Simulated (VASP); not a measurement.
A run of VASP 6.6.1 is set up as follows.

Contents of INCAR:

```
  PREC = Accurate
  ENCUT = 600
  EDIFF = 1E-6
  ISMEAR = -1
  SIGMA = 0.15
  LREAL = F
  LASPH = T
  NELM = 120
  ALGO = Normal
  ISIF = 2
  LWAVE = F
  LCHARG = F
  NBANDS = 18
  GGA_COMPAT = F
```

KPOINTS

```
regular mesh
0
Gamma
  14 14 14
```

File POSCAR:

```
ZnNi
1.0
    2.7888083012      0.0000000000      0.0000000000
    0.0000000000      2.7888083012      0.0000000000
    0.0000000000      0.0000000000      2.7888083012
Zn Ni
1 1
Direct
    0.5000000000      0.5000000000      0.5000000000
    0.0000000000      0.0000000000      0.0000000000
```

Potentials or basis: VASP PAW LDA potentials, release 64 (Zn, Ni).

The run is started by

```bash
$ cat potpaw_LDA.64/Zn/POTCAR potpaw_LDA.64/Ni/POTCAR > POTCAR
$ mpirun -np 1 vasp_std > vasp.out
```

(1) Predict the band gap on the k mesh.

(2) Predict the pressure.

## Answers

(1) zero (bands 11 and 12 overlap by 6.15 eV).

(2) 5.0 GPa.

Caveat: the cell stands under pressure.

Timing: the LDA single point behind this (2 atoms in its input) needed 20 s on one MPI rank of Intel Xeon 8481C. The host was shared with other jobs.
